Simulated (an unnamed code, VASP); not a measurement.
**Hg: VASP beside the unnamed code**

```xyz
2
Lattice="3.3077 0.0000 0.0000 -1.6539 2.8646 0.0000 0.0000 0.0000 5.4293" Properties=species:S:1:pos:R:3 pbc="T T T"
Hg    1.6539    0.9549    4.0720
Hg    0.0000    1.9097    1.3573
```

Alike in both runs: task single point; functional PBE; dispersion D3(BJ); k mesh 18 × 18 × 10; occupations gaussian, width 0.15 eV; no spin polarisation.

|  | VASP | unnamed code |
| --- | --- | --- |
| version | VASP 6.6.1 | unnamed code |
| potentials or method | VASP PAW PBE potentials, release 64 (Hg) | scalar-relativistic, plane waves, PAW |
| plane-wave cutoff (eV) | 520 | 420 |
| valence electrons in the cell | 24 | 40 |

```tsv
	VASP	unnamed code	unnamed code less VASP
gap on the k mesh at the Fermi level (eV)	none	none	-
pressure (GPa)	0.2	-0.1	-0.22
traceless stress, the component that is largest in VASP (GPa)	-0.45	-0.44	+0.008
```

A gap of «none» marks a metal or a gap that the smearing closes. VASP's potentials hold 24 valence electrons a cell and the unnamed code's 40, so a difference there can come from the potentials and not from the codes.

Neither program's run includes spin-orbit coupling.

Run times:

- unnamed code: 9.5 s of wall time on 1 thread of an Arm Neoverse V1, started by `dft run input.yaml --threads 1 --pin off --max-ram 2048MiB --backend cpu --events-out ev --progress --plain --runs-dir out`.

Each time is that of a single run on a shared host, so it is rough. A time includes anything else that the run computed. The unnamed code was a development build. These times show the scale of the cost.
